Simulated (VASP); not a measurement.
Set up this calculation in VASP 6.6.1, as the native input.

* Task: relaxation of cell and atoms
* Functional: LDA
* Potentials or basis: VASP PAW LDA potentials, release 64 (Bi_d)
* Cutoff: 500 eV
* k mesh: 6 × 6 × 1
* Occupations: fermi-dirac, width 0.02 eV
* Spin: no spin polarisation
* Dipole correction: yes
* Further INCAR settings: ALGO = Normal; EDIFF = 1e-07; NELMDL = -8; IBRION = 2; EDIFFG = -0.005; NSW = 80; ISIF = 3

The structure of Bi lies in POSCAR:

```
Bi
1.0
    4.3503262602      0.0000000000      0.0000000000
   -2.1751631301      3.7674930561      0.0000000000
    0.0000000000      0.0000000000     27.0530695984
Bi
2
Direct
    0.3333333333      0.6666666667      0.3124841456
    0.6666666667      0.3333333333      0.3760342028
```

These files were run (other wordings do the same):

INCAR

```
  PREC = Accurate
  ENCUT = 500
  EDIFF = 1E-7
  ISMEAR = -1
  SIGMA = 0.02
  LREAL = False
  LASPH = True
  NELM = 120
  ALGO = Normal
  ISIF = 3
  LWAVE = False
  LCHARG = False
  LDIPOL = True
  IDIPOL = 3
  DIPOL = 0.5 0.5 0.344
  GGA = CA
  IBRION = 2
  NSW = 80
  EDIFFG = -0.005
  GGA_COMPAT = False
  NELMIN = 4
  NELMDL = -8
  LATTICE_CONSTRAINTS = .TRUE. .TRUE. .FALSE.
```

KPOINTS

```
regular mesh
0
Gamma
  6 6 1
```

Potentials or basis: VASP PAW LDA potentials, release 64 (Bi_d).

Command:

```sh
$ cat potpaw_LDA.64/Bi_d/POTCAR > POTCAR
$ mpirun -np 1 vasp_std > vasp.out
```

Results of the run:

| Quantity | Value |
| --- | --- |
| Relaxed cell | a = 4.219 Å, b = 4.219 Å, c = 27.053 Å, α = 90.00°, β = 90.00°, γ = 120.00° |
| Space group after relaxing (to 0.1 Å) | P-3m1 (No. 164) |
| Energy gained by relaxing | 22.1 meV/atom |
| Ionic steps | 5 |

Caveat: the relaxation moved the vacuum too, so the length across it says nothing of the material.

It took 2.7 min on 1 thread of Intel(R) Xeon(R) 6975P-C (Granite Rapids), on a shared host, peak memory 0.38 GiB.
